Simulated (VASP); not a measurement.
**C: single point with r2SCAN+rVV10**

C:

```
C
1.0
     0.00000    1.72388    1.72388
     1.72388    0.00000    1.72388
     1.72388    1.72388    0.00000
C
2
Direct
  0.00000 0.00000 0.00000
  0.25000 0.25000 0.25000
```

| Quantity | Value |
| --- | --- |
| Program | VASP 6.6.1 |
| Task | single point |
| Functional | r2SCAN |
| Dispersion | rVV10 |
| Potentials or basis | VASP PAW PBE potentials, release 64 (C) |
| Cutoff | 660 eV |
| k mesh | 12 × 12 × 12 |
| Occupations | gaussian, width 0.02 eV |
| Spin | no spin polarisation |
| Dipole correction | no |
| Further INCAR settings | ALGO = Normal; EDIFF = 1e-06; NBANDS = 11 |

```
Pressure               : 51.2 GPa
Band gap on the k mesh : 4.56 eV (least direct gap 6.11 eV)
```

Levels at points of the mesh, in eV from the valence-band top:
```
           k point  band 2  band 3  band 4  band 5  band 6  band 7
(0.00, 0.00, 0.00)    0.00    0.00    0.00    6.11    6.11    6.11
(0.50, 0.00, 0.00)  -15.27   -3.26   -3.26    9.29    9.29   10.60
(0.50, 0.50, 0.00)  -14.37   -7.33   -7.33    5.19    5.19   19.54
```

It took 40 s on 1 thread of Intel Xeon 8481C, on a shared host, peak memory 0.17 GiB.

Caveat: the cell stands under pressure; the PAW data sets were made with another functional, which shifts forces and pressure a little. A k mesh can miss the band edges.
